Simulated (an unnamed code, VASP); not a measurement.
## One calculation of MgBe, two programs

The input INCAR:

```
PREC = Accurate
ENCUT = 600
EDIFF = 1E-6
ISMEAR = 0
SIGMA = 0.1
LREAL = False
LASPH = True
NELM = 80
ALGO = Normal
ISIF = 3
LWAVE = False
LCHARG = False
GGA = PE
IBRION = 2
NSW = 90
EDIFFG = -0.04
```

Contents of KPOINTS:

```
Automatic mesh
0
Gamma
  6 6 4
```

Contents of POSCAR:

```
MgBe
1.0
    3.2938930500      0.0000000000      0.0000000000
    0.0000000000      3.2938930500      0.0000000000
    0.0000000000      0.0000000000      4.8800825400
Mg Be
2 2
Direct
    0.5000000000      0.0000000000      0.4884392100
    0.0000000000      0.5000000000      0.4884392100
    0.5000000000      0.5000000000      0.8606379600
    0.5000000000      0.5000000000      0.3190530700
```

Input for the unnamed code:

```yaml
crystal:
  lattice:
    - [3.29389305, 0.0, 0.0]
    - [0.0, 3.29389305, 0.0]
    - [0.0, 0.0, 4.88008254]
  atoms:
    - { symbol: Mg, position: [0.5, 0.0, 0.48843921] }
    - { symbol: Mg, position: [0.0, 0.5, 0.48843921] }
    - { symbol: Be, position: [0.5, 0.5, 0.86063796] }
    - { symbol: Be, position: [0.5, 0.5, 0.31905307] }
basis:
  ecutwfc: 420
kpoints:
  mp_grid: { grid: [6, 6, 4] }
hamiltonian:
  xc: pbe
scf:
  occupations: { method: gaussian, width: 0.1 }
  lower_state_search: "off"
output:
  forces: true
  stress: true
  eigenvalues: true
relax:
  adjacent_minimum: "off"
  f_tol: 0.04
  max_steps: 70
  cell: { stress_tol: 0.4 }
```

Alike in both runs: task relaxation of cell and atoms; functional PBE; k mesh 6 × 6 × 4; occupations gaussian, width 0.1 eV; no spin polarisation.

|  | VASP | unnamed code |
| --- | --- | --- |
| version | VASP 6.6.1 | unnamed code |
| potentials or method | VASP PAW PBE potentials, release 64 (Mg, Be), cutoff 600 eV | scalar-relativistic, plane waves, PAW |
| valence electrons in the cell | 8 | 24 |

|  | VASP | unnamed code | unnamed code less VASP |
| --- | --- | --- | --- |
| gap on the k mesh at the Fermi level, each at its own relaxed structure (eV) | none | none | - |
| relaxed volume (Å³/atom) | 22.08 | 22.09 | +0.011 |
| relaxed cell length with the largest relative difference (Å) | 3.973 | 3.970 | -0.0027 |

A gap of «none» marks a metal or a gap that the smearing closes. VASP's potentials hold 8 valence electrons a cell and the unnamed code's 24, so a difference there can come from the potentials and not from the codes.

Noted on VASP's run: the volume moved by over 15 %.

Run times:

|  | unnamed code | VASP |
| --- | --- | --- |
| wall time | 93 s | not given |
| run on | 1 thread | 1 core |
| processor | Arm Neoverse N1 | Intel Xeon 6975P-C (Granite Rapids) |
| launch command | `dft run input.yaml --threads 1 --pin off --max-ram 2560MiB --backend cpu --events-out ev --progress --plain --runs-dir out` | `mpirun -np 1 vasp_std > vasp.out` |

Each time is that of a single run on a shared host, so it is rough. The unnamed code's time covers its whole relaxation, of 17 steps. The unnamed code was a development build. These times show the scale of the cost.
